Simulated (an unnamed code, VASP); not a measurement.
# One calculation of Rh, two programs

File POSCAR:

```
Rh
1.0
    2.7257721230      0.0000000000      0.0000000000
   -1.3628860615      2.3605879034      0.0000000000
    0.0000000000      0.0000000000      8.8950113019
Rh
4
Direct
    0.0000000000      1.0000000000      0.0000000000
    0.0000000000      1.0000000000      0.5000000000
    0.3333333333      0.6666666667      0.2500000000
    0.6666666667      0.3333333333      0.7500000000
```

File INCAR.step1:

```
PREC = Accurate ; ENCUT = 520
ISMEAR = -1 ; SIGMA = 0.1
LREAL = F ; LASPH = T
NELM = 100 ; NBANDS = 38
GGA = PE ; ALGO = Normal
EDIFF = 1E-4 ; LWAVE = T
LCHARG = F
```

The input INCAR.step2:

```
PREC = Accurate ; ENCUT = 520
EDIFF = 1E-6 ; ISMEAR = -1
SIGMA = 0.1 ; LREAL = F
LASPH = T ; NELM = 100
ALGO = Normal ; ISIF = 2
LWAVE = F ; LCHARG = F
METAGGA = R2SCAN ; LMIXTAU = T
NBANDS = 38 ; ISTART = 1
```

Contents of KPOINTS:

```
Automatic mesh
0
Gamma
  15 15 4
```

Input for the unnamed code:

```yaml
crystal:
  lattice:
    - [2.725772123, 0.0, 0.0]
    - [-1.3628860615, 2.3605879034, 0.0]
    - [0.0, 0.0, 8.8950113019]
  atoms:
    - { symbol: Rh, position: [0.0, 1.0, 0.0] }
    - { symbol: Rh, position: [0.0, 1.0, 0.5] }
    - { symbol: Rh, position: [0.3333333333, 0.6666666667, 0.25] }
    - { symbol: Rh, position: [0.6666666667, 0.3333333333, 0.75] }
hamiltonian:
  xc: r2scan
  pseudopotentials:
    kind: paw
    paw:
      Rh: "pseudopotentials/Rh.paw"
basis:
  ecutwfc: 500
  fft_grid_basis: typed
kpoints:
  mp_grid: { grid: [15, 15, 4], shift: [0, 0, 0] }
magnetization:
  spin_polarized: false
scf:
  occupations: { method: fermi_dirac, width: 0.1 }
  lower_state_search: "off"
output:
  stress: true
```

Alike in both runs: task single point; functional r2SCAN; k mesh 15 × 15 × 4; occupations fermi-dirac, width 0.1 eV; no spin polarisation.

|  | VASP | unnamed code |
| --- | --- | --- |
| version | VASP 6.6.1 | unnamed code |
| potentials or method | VASP PAW PBE potentials, release 64 (Rh_pv) | plane waves (500 eV) with PAW, scalar-relativistic |
| plane-wave cutoff (eV) | 520 | 500 |
| valence electrons in the cell | 60 | 68 |

```tsv
	VASP	unnamed code	unnamed code less VASP
pressure (GPa)	-8.9	-9.9	-1.00
traceless stress, the component that is largest in VASP (GPa)	-0.08	-0.08	+0.009
```

VASP's potentials were made for PBE, not for r2SCAN. VASP's potentials hold 60 valence electrons a cell and the unnamed code's 68, so a difference there can come from the potentials and not from the codes.

Run times:

- unnamed code: 31 s of wall time on 1 thread of an Intel Xeon Platinum 8259CL (Skylake/Cascade Lake), started by `dft run input.yaml --threads 1 --pin off --max-ram 3584MiB --backend cpu --events-out ev --progress --plain --runs-dir out`.

Each run was timed once on a host shared with other jobs, which can slow it. A run may also have computed things that aren't shown. The unnamed code was a development build.
